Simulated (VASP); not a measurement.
Set up this calculation in VASP 6.6.1, as the native input.

```
Task                   : single point
Functional             : PBE
Potentials or basis    : VASP PAW PBE potentials, release 64 (Na_pv, Te)
Cutoff                 : 520 eV
k mesh                 : 12 × 12 × 12
Occupations            : gaussian, width 0.1 eV
Spin                   : no spin polarisation
Dipole correction      : no
Further INCAR settings : ALGO = Normal; EDIFF = 1e-07; NBANDS = 16
```

The structure of NaTe2 lies in POSCAR:

```
NaTe2
1.0
    0.0000000000      3.6033952686      3.6033952686
    3.6033952686      0.0000000000      3.6033952686
    3.6033952686      3.6033952686      0.0000000000
Na Te
1 2
Direct
    0.0000000000      0.0000000000      0.0000000000
    0.2500000000      0.2500000000      0.2500000000
    0.7500000000      0.7500000000      0.7500000000
```

The cell was generated, and may not be a known phase.

These files were run (other wordings do the same):

INCAR

```
PREC = Accurate
ENCUT = 520
EDIFF = 1E-7
ISMEAR = 0
SIGMA = 0.1
LREAL = F
LASPH = T
NELM = 60
ALGO = Normal
ISIF = 2
LWAVE = F
LCHARG = F
GGA = PE
NBANDS = 16
```

KPOINTS

```
Automatic mesh
0
Gamma
  12 12 12
```

Potentials or basis: VASP PAW PBE potentials, release 64 (Na_pv, Te).

Launch:

```console
$ cat potpaw_PBE.64/Na_pv/POTCAR potpaw_PBE.64/Te/POTCAR > POTCAR
$ mpirun -np 1 vasp_std > vasp.out
```

Results of the run:

- Pressure: 0.0 GPa
- Band gap on the k mesh: zero (an odd number of electrons rules out a gap without spin polarisation)

Caveat: spin-orbit coupling is left out, which moves the levels of the heavy elements; an odd number of electrons without spin polarisation forces a metal; a magnetic or distorted state may lie lower.

Wall time 59 s on 1 thread of Intel Xeon 8481C, on a shared host, peak memory 0.3 GiB.
